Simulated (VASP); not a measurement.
Write the native input for VASP 6.6.1 that does the following.

- Task: single point
- Functional: PBE
- Potentials or basis: VASP PAW PBE potentials, release 64 (Sn_d, O)
- Cutoff: 520 eV
- k mesh: 6 × 6 × 8
- Occupations: gaussian, width 0.05 eV
- Spin: no spin polarisation
- Dipole correction: no
- Further INCAR settings: ALGO = Normal; EDIFF = 1e-06; NBANDS = 35

The structure of SnO2 lies in POSCAR:

```
SnO2
1.0
    5.0208131959      0.0000000000      0.0000000000
    0.0000000000      5.0208131959      0.0000000000
    0.0000000000      0.0000000000      2.9789516654
Sn O
2 4
Direct
    0.0000000000      0.0000000000      0.0000000000
    0.5000000000      0.5000000000      0.5000000000
    0.3066050863      0.3066050863      0.0000000000
    0.1933949137      0.8066050863      0.5000000000
    0.6933949137      0.6933949137      0.0000000000
    0.8066050863      0.1933949137      0.5000000000
```

This cell differs from its parent crystal: strain +0.040 along x and y, -0.080 along z.

One way to write it, as run:

INCAR

```
ALGO     = Normal         # electronic algorithm
EDIFF    = 1E-6           # SCF threshold, eV
ENCUT    = 520            # plane-wave cutoff, eV
GGA      = PE             # functional
ISIF     = 2              # what is computed and relaxed
ISMEAR   = 0              # smearing method
LASPH    = True           # aspherical terms in the spheres
LCHARG   = True           # write CHGCAR
LELF     = True           # ELF
LREAL    = False          # projectors in reciprocal space
LVHAR    = True         
LWAVE    = False          # write WAVECAR
NBANDS   = 35             # bands
NELM     = 100            # most SCF steps
PREC     = Accurate       # precision mode
SIGMA    = 0.05           # smearing width, eV
```

KPOINTS

```
k-points
0
Gamma
  6 6 8
```

Potentials or basis: VASP PAW PBE potentials, release 64 (Sn_d, O).

Command:

```console
$ cat potpaw_PBE.64/Sn_d/POTCAR potpaw_PBE.64/O/POTCAR > POTCAR
$ mpirun -np 1 vasp_std > vasp.out
```

It gave:

The pressure is 8.4 GPa, the largest force is 0.333 eV/Å and the band gap on the k mesh is 1.21 eV.

Caveat: the cell differs from its parent crystal (strain +0.040 along x and y, -0.080 along z); the stress differs along the axes, from -2 to 28 GPa; spin-orbit coupling is left out, which moves the levels of the heavy elements.

Wall time 100 s on 1 thread of Intel Xeon 8481C, on a shared host, peak memory 0.25 GiB.
